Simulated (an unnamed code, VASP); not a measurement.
**P: VASP beside the unnamed code**

```xyz
2
Lattice="-1.6915 2.5152 1.8589 1.6915 -2.5152 1.8589 1.6915 2.5152 -1.8589" Properties=species:S:1:pos:R:3 pbc="T T T"
P     0.0000    3.7727    0.1982
P     1.6915   -1.2576    1.6607
```

Alike in both runs: task single point; functional PBEsol; dispersion D3(BJ); k mesh 20 × 20 × 20; occupations gaussian, width 0.15 eV; no spin polarisation.

|  | VASP | unnamed code |
| --- | --- | --- |
| version | VASP 6.6.1 | unnamed code |
| potentials or method | VASP PAW PBE potentials, release 64 (P) | scalar-relativistic, plane waves, PAW |
| plane-wave cutoff (eV) | 520 | 420 |
| valence electrons in the cell | 10 | 10 |

```tsv
	VASP	unnamed code	unnamed code less VASP
gap on the k mesh at the Fermi level (eV)	none	none	-
pressure (GPa)	-4.4	-4.5	-0.03
traceless stress, the component that is largest in VASP (GPa)	-0.85	-0.98	-0.130
rms of the force components (eV/Å)	0.217	0.238	+0.0208
```

VASP's potentials were made for PBE, not for PBEsol. Atom by atom the forces differ by 0.021 eV/Å (rms over components). A gap of «none» marks a metal or a gap that the smearing closes.

Run times:

|  | VASP | unnamed code |
| --- | --- | --- |
| wall time | not given | 65 s |
| run on | 1 core | 1 thread |
| processor | Intel Xeon 6975P-C (Granite Rapids) | Intel Xeon at 2.5 GHz (Skylake/Cascade Lake) |
| launch command | `mpirun -np 1 vasp_std > vasp.out` | `dft run input.yaml --threads 1 --pin off --max-ram 2560MiB --backend cpu --events-out ev --progress --plain --runs-dir out` |

Each run was timed once on a shared host, so it is rough. A time includes anything else that the run computed. The unnamed code was a development build. These times show the scale of the cost.
